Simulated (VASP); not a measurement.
Write the native input for VASP 6.6.1 that does the following.

```
Task                   : single point
Functional             : r2SCAN
Potentials or basis    : VASP PAW PBE potentials, release 64 (Sr_sv, Te)
Cutoff                 : 550 eV
k mesh                 : 4 × 4 × 4
Occupations            : gaussian, width 0.01 eV
Spin                   : no spin polarisation
Dipole correction      : no
Further INCAR settings : ALGO = Normal; EDIFF = 1e-06; NBANDS = 15
```

Crystal: SrTe.

```
CELL_PARAMETERS angstrom
0.00000 3.35276 3.35276
3.35276 0.00000 3.35276
3.35276 3.35276 0.00000
ATOMIC_POSITIONS crystal
Sr 0.00000 0.00000 0.00000
Te 0.50000 0.50000 0.50000
```

One way to write it, as run:

POSCAR

```
SrTe
1.0
    0.0000000000      3.3527582055      3.3527582055
    3.3527582055      0.0000000000      3.3527582055
    3.3527582055      3.3527582055      0.0000000000
Sr Te
1 1
Direct
    0.0000000000      0.0000000000      0.0000000000
    0.5000000000      0.5000000000      0.5000000000
```

INCAR.step1

```
  ALGO = Normal
  EDIFF = 1E-5
  ENCUT = 550
  GGA = PE
  GGA_COMPAT = False
  ISMEAR = 0
  LASPH = True
  LCHARG = False
  LREAL = False
  LWAVE = True
  NBANDS = 15
  NELM = 120
  PREC = Accurate
  SIGMA = 0.01
```

INCAR.step2

```
  ALGO = Normal
  EDIFF = 1E-6
  ENCUT = 550
  GGA_COMPAT = False
  ISIF = 2
  ISMEAR = 0
  ISTART = 1
  LASPH = True
  LCHARG = False
  LMIXTAU = True
  LREAL = False
  LWAVE = False
  METAGGA = R2SCAN
  NBANDS = 15
  NELM = 120
  PREC = Accurate
  SIGMA = 0.01
```

KPOINTS

```
k-points
0
Gamma
  4 4 4
```

Potentials or basis: VASP PAW PBE potentials, release 64 (Sr_sv, Te).

The run is started by

```sh
$ cat potpaw_PBE.64/Sr_sv/POTCAR potpaw_PBE.64/Te/POTCAR > POTCAR
$ cp INCAR.step1 INCAR
$ mpirun -np 1 vasp_std > vasp.out
$ cp INCAR.step2 INCAR
$ mpirun -np 1 vasp_std > vasp.out
```

Results of the run:

```
Pressure               : 0.2 GPa
Band gap on the k mesh : 2.14 eV, indirect (least direct gap 2.88 eV)
```

Caveat: the PAW data sets were made with another functional, which shifts forces and pressure a little; spin-orbit coupling is left out, which moves the levels of the heavy elements.

Wall time 90 s on 1 thread of Intel Xeon 8259CL, with other jobs on the host, peak memory 0.22 GiB.
